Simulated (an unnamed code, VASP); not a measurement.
CdSe4: VASP beside the unnamed code

File INCAR:

```
  ALGO = Normal
  EDIFF = 1E-6
  EDIFFG = -0.01
  ENCUT = 600
  GGA = PE
  IBRION = 2
  ISIF = 3
  ISMEAR = 0
  LASPH = T
  LCHARG = F
  LREAL = F
  LWAVE = F
  NELM = 80
  NSW = 100
  PREC = Accurate
  SIGMA = 0.1
```

KPOINTS

```
k-points
0
Gamma
  10 10 10
```

The input POSCAR:

```
CdSe4
1.0
   -2.7467428043      2.7467428043      4.6845716084
    2.7467428043     -2.7467428043      4.6845716084
    2.7467428043      2.7467428043     -4.6845716084
Cd Se
1 4
Direct
    0.0000000000      0.0000000000      0.0000000000
    0.3770348295      0.3770348295      0.0000000000
    0.6229651705      0.6229651705      0.0000000000
    0.5000000000      0.0000000000      0.5000000000
    0.0000000000      0.5000000000      0.5000000000
```

Input for the unnamed code:

```yaml
crystal:
  lattice:
    - [-2.7467428043, 2.7467428043, 4.6845716084]
    - [2.7467428043, -2.7467428043, 4.6845716084]
    - [2.7467428043, 2.7467428043, -4.6845716084]
  atoms:
    - { symbol: Cd, position: [0.0, 0.0, 0.0] }
    - { symbol: Se, position: [0.3770348295, 0.3770348295, 0.0] }
    - { symbol: Se, position: [0.6229651705, 0.6229651705, 0.0] }
    - { symbol: Se, position: [0.5, 0.0, 0.5] }
    - { symbol: Se, position: [0.0, 0.5, 0.5] }
basis:
  ecutwfc: 420
kpoints:
  mp_grid: { grid: [10, 10, 10] }
hamiltonian:
  xc: pbe
scf:
  occupations: { method: gaussian, width: 0.1 }
output:
  forces: true
  stress: true
  eigenvalues: true
  write_density: true
  write_potential: true
  elf: true
  volumetric_format: npy
relax:
  adjacent_minimum: "off"
  f_tol: 0.01
  max_steps: 80
  cell: { stress_tol: 0.05 }
```

Change from the starting cell: species swapped into the PbF4 type (I4/mmm, No. 139).

Alike in both runs: task relaxation of cell and atoms; functional PBE; k mesh 10 × 10 × 10; occupations gaussian, width 0.1 eV; no spin polarisation.

|  | VASP | unnamed code |
| --- | --- | --- |
| version | VASP 6.6.1 | unnamed code |
| potentials or method | VASP PAW PBE potentials, release 64 (Cd, Se) | scalar-relativistic, plane waves, PAW |
| plane-wave cutoff (eV) | 600 | 420 |
| valence electrons in the cell | 36 | 84 |

The unnamed code gave:

- gap on the k mesh at the Fermi level, each at its own relaxed structure (eV): none
- relaxed volume (Å³/atom): 28.30
- relaxed length of the cell vector where the two differ most in proportion (Å): 6.092

Question: Estimate VASP's values.

Answer: gap on the k mesh at the Fermi level, each at its own relaxed structure (eV): none; relaxed volume (Å³/atom): 28.35; relaxed length of the cell vector where the two differ most in proportion (Å): 6.093.

A gap of «none» marks a metal or a gap that the smearing closes. VASP's potentials hold 36 valence electrons a cell and the unnamed code's 84, so a difference there can come from the potentials and not from the codes.

Cost of the runs:

|  | VASP | unnamed code |
| --- | --- | --- |
| wall time | not given | 294 s |
| run on | 1 core | 1 thread |
| processor | Intel Xeon 8259CL | Intel Xeon at 2.5 GHz (Skylake/Cascade Lake) |
| launch command | `mpirun -np 1 vasp_std > vasp.out` | `dft run input.yaml --threads 1 --pin off --max-ram 2560MiB --backend cpu --events-out ev --progress --plain --runs-dir out` |

Each time is that of a single run on a shared host, so it is rough. The unnamed code's time covers its whole relaxation, of 4 steps. The unnamed code was a development build.
